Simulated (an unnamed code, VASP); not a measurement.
# One calculation of Ca3ZrN3, two programs

```
CELL_PARAMETERS angstrom
6.71259 0.00000 0.00000
-3.35630 5.81328 0.00000
0.00000 0.00000 3.11183
ATOMIC_POSITIONS crystal
Ca 0.17863 0.82137 0.91378
Ca 0.17863 0.35727 0.91378
Ca 0.64273 0.82137 0.91378
Zr 0.66667 0.33333 0.13586
N 0.50861 0.49139 0.45027
N 0.50861 0.01722 0.45027
N 0.98278 0.49139 0.45027
```

Alike in both runs: functional PBE; k mesh 6 × 6 × 10; occupations gaussian, width 0.1 eV; no spin polarisation.

The unnamed code relaxed the structure, and its values are those at the end. VASP's run is a single point on that final structure, the one shown.

|  | VASP | unnamed code |
| --- | --- | --- |
| version | VASP 6.6.1 | unnamed code |
| potentials or method | VASP PAW PBE potentials, release 64 (Ca_sv, Zr_sv, N) | scalar-relativistic, plane waves, PAW |
| plane-wave cutoff (eV) | 520 | 420 |
| valence electrons in the cell | 57 | 57 |

|  | VASP | unnamed code | unnamed code less VASP |
| --- | --- | --- | --- |
| gap on the k mesh at the Fermi level (eV) | none | none | - |
| pressure (GPa) | 0.3 | 0.0 | -0.28 |
| rms of the force components (eV/Å) | 0.013 | 0.001 | -0.0115 |

A gap of «none» marks a metal or a gap that the smearing closes. The functional is the same, so the differences come from potentials, cutoffs and numerics.

How long it took:

- unnamed code: 108 s of wall time on 1 thread of an AMD EPYC 7R43 (Zen 3), started by `dft run input.yaml --threads 1 --pin off --max-ram 2560MiB --backend cpu --events-out ev --progress --plain --runs-dir out`.

Each run was timed once on a shared host, so it is rough. The unnamed code's time covers its whole relaxation, of 6 steps. The unnamed code was a development build. These times show the scale of the cost.
